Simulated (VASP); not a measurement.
# Co (Fm-3m) in VASP: a series of runs, part 2 of 2

VASP 6.6.1.

## Step 4: Single point, HSE06

This run uses another cell than the first one, of 10.06 Å³/atom.

File POSCAR:

```
Co
1.0
    0.0000000000      1.7134224700      1.7134224700
    1.7134224700      0.0000000000      1.7134224700
    1.7134224700      1.7134224700      0.0000000000
Co
1
Direct
    0.0000000000      0.0000000000      0.0000000000
```

File INCAR.step1:

```
SYSTEM = Co
PREC = Accurate
ENCUT = 520
EDIFF = 1E-5
ISMEAR = -1
SIGMA = 0.1
LREAL = .False.
LASPH = .True.
NELM = 100
ALGO = Normal
ISIF = 2
LWAVE = .True.
LCHARG = .False.
NBANDS = 10
GGA = PE
```

File INCAR.step2:

```
SYSTEM = Co
PREC = Accurate
ENCUT = 520
EDIFF = 1E-6
ISMEAR = -1
SIGMA = 0.1
LREAL = .False.
LASPH = .True.
NELM = 100
ALGO = Normal
ISIF = 2
LWAVE = .False.
LCHARG = .False.
GGA = PE
LHFCALC = .True.
HFSCREEN = 0.2079
PRECFOCK = Normal
NBANDS = 10
ISTART = 1
```

File KPOINTS:

```
Automatic mesh
0
Gamma
  6 6 6
  0 0 0
```

Potentials or basis: VASP PAW PBE potentials, release 64 (Co).

Launch:

```
$ cat potpaw_PBE.64/Co/POTCAR > POTCAR
$ cp INCAR.step1 INCAR
$ mpirun -np 1 vasp_std > vasp.out
$ cp INCAR.step2 INCAR
$ mpirun -np 1 vasp_std > vasp.out
```

OUTCAR:

```text
SYSTEM = Co
   PREC = Accurate
   ENCUT = 520
   EDIFF = 1E-6
   ISMEAR = -1
   LREAL = .False.
   LASPH = .True.
   NELM = 100
   ISIF = 2
   GGA = PE
   LHFCALC = .True.
   HFSCREEN = 0.2079
   PRECFOCK = Normal
   ISTART = 1

 ion  position               nearest neighbor table
   1  0.000  0.000  0.000-

  LATTYP: Found a face centered cubic cell.
 ALAT       =     3.4268449400

  Lattice vectors:

 A1 = (   0.0000000000,   1.7134224700,   1.7134224700)
 A2 = (   1.7134224700,   0.0000000000,   1.7134224700)
 A3 = (   1.7134224700,   1.7134224700,   0.0000000000)

Analysis of symmetry for initial positions (statically):
=====================================================================
 Subroutine PRICEL returns:
 Original cell was already a primitive cell.

 Routine SETGRP: Setting up the symmetry group for a
 face centered cubic supercell.

 Subroutine GETGRP returns: Found 48 space group operations
 (whereof 48 operations were pure point group operations)
 out of a pool of 48 trial point group operations.

The static configuration has the point symmetry O_h .

Analysis of symmetry for dynamics (positions and initial velocities):
=====================================================================
 Subroutine PRICEL returns:
 Original cell was already a primitive cell.

 Routine SETGRP: Setting up the symmetry group for a
 face centered cubic supercell.

 Subroutine GETGRP returns: Found 48 space group operations
 (whereof 48 operations were pure point group operations)
 out of a pool of 48 trial point group operations.

The dynamic configuration has the point symmetry O_h .

 Subroutine INISYM returns: Found 48 space group operations
 (whereof 48 operations are pure point group operations),
 and found     1 'primitive' translations

----------------------------------------------------------------------------------------

                                     Primitive cell

  volume of cell :      10.0606

  direct lattice vectors                    reciprocal lattice vectors
     0.000000000  1.713422470  1.713422470    -0.291813612  0.291813612  0.291813612
     1.713422470  0.000000000  1.713422470     0.291813612 -0.291813612  0.291813612
     1.713422470  1.713422470  0.000000000     0.291813612  0.291813612 -0.291813612

  length of vectors
     2.423145295  2.423145295  2.423145295     0.505436002  0.505436002  0.505436002

  position of ions in fractional coordinates (direct lattice)
     0.000000000  0.000000000  0.000000000

  ion indices of the primitive-cell ions
   primitive index   ion index
                 1           1

----------------------------------------------------------------------------------------

 KPOINTS: Automatic mesh

Automatic generation of k-mesh.
 Grid dimensions read from file:
[... 24 lines left out ...]
  0.333333  0.000000  0.000000      8.000000
  0.500000  0.000000  0.000000      4.000000
  0.166667  0.166667  0.000000      6.000000
  0.333333  0.166667  0.000000     24.000000
[... 8 lines left out ...]
 -0.333333  0.333333  0.166667     24.000000
 -0.333333  0.500000  0.166667     12.000000
   k-points           NKPTS =     16   k-points in BZ     NKDIM =    216   number of bands    NBANDS=     10
   number of dos      NEDOS =    301   number of ions     NIONS =      1
   total plane-waves  NPLWV =   5832
   dimension x,y,z NGX =    18 NGY =   18 NGZ =   18
   dimension x,y,z NGXF=    36 NGYF=   36 NGZF=   36
   ions per type =               1
   NGX,Y,Z   is equivalent  to a cutoff of  12.35, 12.35, 12.35 a.u.
   NGXF,Y,Z  is equivalent  to a cutoff of  24.70, 24.70, 24.70 a.u.
 SYSTEM =  Co
   PREC   = accura    normal or accurate (medium, high low for compatibility)
   ISTART =      1    job   : 0-new  1-cont  2-samecut
   ICHARG =      0    charge: 1-file 2-atom 10-const
   ISPIN  =      1    spin polarized calculation?
   LNONCOLLINEAR =      F non collinear calculations
   LSORBIT =      F    spin-orbit coupling
   LASPH  =      T    aspherical Exc in radial PAW
   ENCUT  =  520.0 eV  38.22 Ry    6.18 a.u.   4.51  4.51  4.51*2*pi/ulx,y,z
   NELM   =    100;   NELMIN=  2; NELMDL=  0     # of ELM steps
   EDIFF  = 0.1E-05   stopping-criterion for ELM
   LREAL  =      F    real-space projection
   EDIFFG = 0.1E-04   stopping-criterion for IOM
   NSW    =      0    number of steps for IOM
   IBRION =     -1    ionic relax: 0-MD 1-quasi-New 2-CG
   NFREE  =      0    steps in history (QN), initial steepest desc. (CG)
   ISIF   =      2    stress and relaxation
   ISYM   =      3    0-nonsym 1-usesym 2-fastsym
   POTIM  = 0.5000    time-step for ionic-motion
   TEBEG  =    0.0;   TEEND  =   0.0 temperature during run
   PSTRESS=    0.0 pullay stress
   NELECT =       9.0000    total number of electrons
   NUPDOWN=      -1.0000    fix difference up-down
   EMIN   =  10.00;   EMAX   =-10.00  energy-range for DOS
   EFERMI =   0.00;   METHOD = LEGACY
   ISMEAR =    -1;   SIGMA  =   0.10  broadening in eV -4-tet -1-fermi 0-gaus
   EFERMI_NEDOS =   21; number of points for ismear=-14 and -15
   IALGO  =     38    algorithm
   IMIX   =      1    mixing-type and parameters
     AMIX     =   0.40;   BMIX     =  1.00
     AMIX_MAG =   1.60;   BMIX_MAG =  1.00
  volume/ion in A,a.u.               =      10.06        67.89
  Fermi-wavevector in a.u.,A,eV,Ry     =   1.577422  2.980895 33.854832  2.488260
  Thomas-Fermi vector in A             =   2.678106
   LORBIT       =      0    0 simple, 1 ext, 2 COOP (PROOUT), +10 PAW based schemes
   GGA     = PE    functional components
   LHFCALC =     T    Hartree Fock is set to
   PRECFOCK=normal    Normal, Fast or Accurate (Low or Medium for compatibility)
   ENCUT4O =  -1.0   cutoff for four orbital integrals eV
   NKREDX  =     1    reduce k-point grid by
   NKREDY  =     1    reduce k-point grid by
   NKREDZ  =     1    reduce k-point grid by
   AEXX    =    0.2500 exact exchange contribution
   HFSCREEN=    0.2079 screening length (either q_TF or 0.3 A-1)
   HFSCREENC=   0.2079 screening length for correlation (either q_TF or 0.3 A-1)
   ENCUTFOCK=  -1.0 apply spherical cutoff to Coloumb kernel
   IVDW    =     0    specifies the selected vdW correction
   LEPSILON=     F    determine dielectric tensor
   LRPA    =     F    only Hartree local field effects (RPA)
 non-spin polarized calculation
  energy-cutoff  :      520.00
  volume of cell :       10.06
 maximum number of plane-waves:       283
 NGX is ok and might be reduce to    18
  NGX = 14; NGY = 14; NGZ = 14

 number of electron       9.0000001 magnetization

 Free energy of the ion-electron system (eV)
  ---------------------------------------------------
  ext. energy  EPLUGINS =         0.00000000
  ---------------------------------------------------
  free energy    TOTEN  =        -7.97278436 eV

  energy without entropy =       -7.91074177  energy(sigma->0) =       -7.94176306

 E-fermi :  10.6645     XC(G=0): -11.2418

 val. band max:       10.6567174036   @ k =  -0.1667   0.1667   0.0000
 cond. band min:      10.8893841752   @ k =   0.3333   0.3333   0.0000
 fundamental gap:      0.2326667715
 Fermi energy:        10.6645156679

 k-point     1 :       0.0000    0.0000    0.0000
  band No.  band energies     occupation
      1       0.6331      2.00000
      2       8.3715      2.00000
      3       8.3715      2.00000
      4       8.3715      2.00000
      5       8.8379      2.00000
      6       8.8379      2.00000
      7      35.9906      0.00000
      8      41.4810      0.00000
      9      41.4810      0.00000
     10      41.4810      0.00000
[... 183 lines left out ...]
 k-point    16 :      -0.3333    0.5000    0.1667
  band No.  band energies     occupation
      1       5.1438      2.00000
      2       6.4953      2.00000
      3       8.8904      2.00000
      4       9.1562      2.00000
      5      12.0497      0.00000
      6      18.3219      0.00000
      7      23.0754      0.00000
      8      23.9096      0.00000
      9      25.8805      0.00000
     10      39.8612      0.00000

------------------------ aborting loop because EDIFF is reached ----------------------------------------

  FORCE on cell =-STRESS in cart. coord.  units (eV):
  Direction    XX          YY          ZZ          XY          YZ          ZX
  --------------------------------------------------------------------------------------
  -------------------------------------------------------------------------------------
  Total       -0.0840887     -0.0840887     -0.0840887      0.0000000      0.0000000      0.0000000
  in kB      -13.3913633    -13.3913633    -13.3913633      0.0000000      0.0000000      0.0000000
  external PRESSURE =     -13.3913633 kB  Pullay stress =       0.0000000 kB

 VOLUME and BASIS-vectors are now :
 -----------------------------------------------------------------------------
  energy-cutoff  :      520.00
  volume of cell :       10.06
      direct lattice vectors                 reciprocal lattice vectors
     0.000000000  1.713422470  1.713422470    -0.291813612  0.291813612  0.291813612
     1.713422470  0.000000000  1.713422470     0.291813612 -0.291813612  0.291813612
     1.713422470  1.713422470  0.000000000     0.291813612  0.291813612 -0.291813612

 POSITION                                       TOTAL-FORCE (eV/Angst)
 -----------------------------------------------------------------------------------
      0.00000      0.00000      0.00000         0.000000      0.000000      0.000000
 -----------------------------------------------------------------------------------
    total drift:                                0.000001      0.000018      0.000006

  FREE ENERGIE OF THE ION-ELECTRON SYSTEM (eV)
  ---------------------------------------------------
  free  energy   TOTEN  =        -7.9727843612 eV

  energy  without entropy=       -7.9107417658  energy(sigma->0) =       -7.94176306
```

OUTCAR.step1:

```text
SYSTEM = Co
   PREC = Accurate
   ENCUT = 520
   EDIFF = 1E-5
   ISMEAR = -1
   LREAL = .False.
[... 415 lines left out ...]
 -----------------------------------------------------------------------------------
      0.00000      0.00000      0.00000        -0.000000      0.000000     -0.000000
 -----------------------------------------------------------------------------------
    total drift:                                0.000000     -0.000000     -0.000000

  FREE ENERGIE OF THE ION-ELECTRON SYSTEM (eV)
  ---------------------------------------------------
  free  energy   TOTEN  =        -6.8278177174 eV

  energy  without entropy=       -6.7334960391  energy(sigma->0) =       -6.78065688
```

OSZICAR.step1:

```text
N       E                     dE             d eps       ncg     rms          rms(c)
DAV:   1     0.196476396692E+02    0.19648E+02   -0.39076E+03   328   0.103E+03
DAV:   2    -0.755222890570E+01   -0.27200E+02   -0.26353E+02   324   0.152E+02
DAV:   3    -0.811223011668E+01   -0.56000E+00   -0.55419E+00   354   0.277E+01
DAV:   4    -0.811902184315E+01   -0.67917E-02   -0.67885E-02   364   0.257E+00
DAV:   5    -0.811920798517E+01   -0.18614E-03   -0.18614E-03   356   0.397E-01    0.108E+01
DAV:   6    -0.702375227917E+01    0.10955E+01   -0.13104E+01   346   0.553E+01    0.332E+00
DAV:   7    -0.685274212609E+01    0.17101E+00   -0.13447E+00   350   0.172E+01    0.150E+00
DAV:   8    -0.683073667365E+01    0.22005E-01   -0.42476E-02   430   0.252E+00    0.432E-01
DAV:   9    -0.682781323714E+01    0.29234E-02   -0.10584E-03   346   0.493E-01    0.494E-02
DAV:  10    -0.682781771744E+01   -0.44803E-05   -0.77225E-05   262   0.906E-02
   1 F= -.68278177E+01 E0= -.67806569E+01  d E =-.943217E-01
```

Run time: 8 min. Hardware: 1 thread of Intel Xeon 8259CL, shared host; peak memory 0.22 GiB.

What came out:

| Quantity | Value |
| --- | --- |
| Free energy | -7.9728 eV |
| Pressure | -1.3 GPa |
| Band gap on the k mesh | zero (an odd number of electrons rules out a gap without spin polarisation) |

Caveat: the k points lie up to 0.53 Å⁻¹ apart, too coarse for converged energies and pressures of a metal; the PAW data sets were made with another functional, which shifts forces and pressure a little; the run has no spin polarisation. Spin polarisation is off, so any magnetic state and its effect on volume and gap are missing.
